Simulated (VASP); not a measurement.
Set up this calculation in VASP 6.6.1, as the native input.

| Quantity | Value |
| --- | --- |
| Task | single point |
| Functional | PBE |
| Dispersion | D3(BJ) |
| Potentials or basis | VASP PAW PBE potentials, release 64 (Si, O) |
| Cutoff | 520 eV |
| k mesh | 6 × 4 × 2 |
| Occupations | gaussian, width 0.1 eV |
| Spin | no spin polarisation |
| Dipole correction | no |
| Further INCAR settings | ALGO = Normal; EDIFF = 1e-06; NBANDS = 44 |

The structure of SiO2 lies in POSCAR:

```
SiO2
1.0
    1.3387527926     -2.3226210927     -0.1847092110
   -4.0247816437     -2.3294499550      0.1188709676
    0.5121039570     -0.4232794462     -9.2833591888
Si O
4 8
Direct
    0.8683059765      0.6953671994      0.2489825612
    0.3682896160      0.1953724985      0.2489975241
    0.6316899843      0.8046188844      0.7510226573
    1.1317142491      0.3046210934      0.7509978467
    0.4147330581      0.8519648345      0.1495921729
    0.9147214820      0.3521318618      0.1496116890
    0.3218533700      0.5389619475      0.3484522380
    0.8218663484      0.0387212434      0.3484319042
    1.0851669107      0.6480380219      0.8504197910
    0.5851935194      0.1478578954      0.8503827722
    0.1782301445      0.9610504442      0.6515540178
    0.6782353408      0.4612940756      0.6515548256
```

One way to write it, as run:

INCAR

```
PREC     = Accurate       # precision mode
ENCUT    = 520            # plane-wave cutoff, eV
EDIFF    = 1E-6           # SCF threshold, eV
ISMEAR   = 0              # smearing method
SIGMA    = 0.1            # smearing width, eV
LREAL    = False          # projectors in reciprocal space
LASPH    = True           # aspherical terms in the spheres
NELM     = 100            # most SCF steps
ALGO     = Normal         # electronic algorithm
ISIF     = 2              # what is computed and relaxed
LWAVE    = False          # write WAVECAR
LCHARG   = False          # write CHGCAR
GGA      = PE             # functional
IVDW     = 12             # dispersion correction
NBANDS   = 44             # bands
```

KPOINTS

```
Automatic mesh
0
Gamma
  6 4 2
```

Potentials or basis: VASP PAW PBE potentials, release 64 (Si, O).

The run is started by

```console
$ cat potpaw_PBE.64/Si/POTCAR potpaw_PBE.64/O/POTCAR > POTCAR
$ mpirun -np 1 vasp_std > vasp.out
```

It gave:

The pressure is 0.5 GPa. The largest force is 0.021 eV/Å. The band gap on the k mesh is 6.16 eV and the dispersion energy per atom is -0.187 eV.

Run time: 70 s on 1 thread of AMD EPYC 9R45 96-Core Processor (Zen 5), on a shared host, peak memory 0.24 GiB.
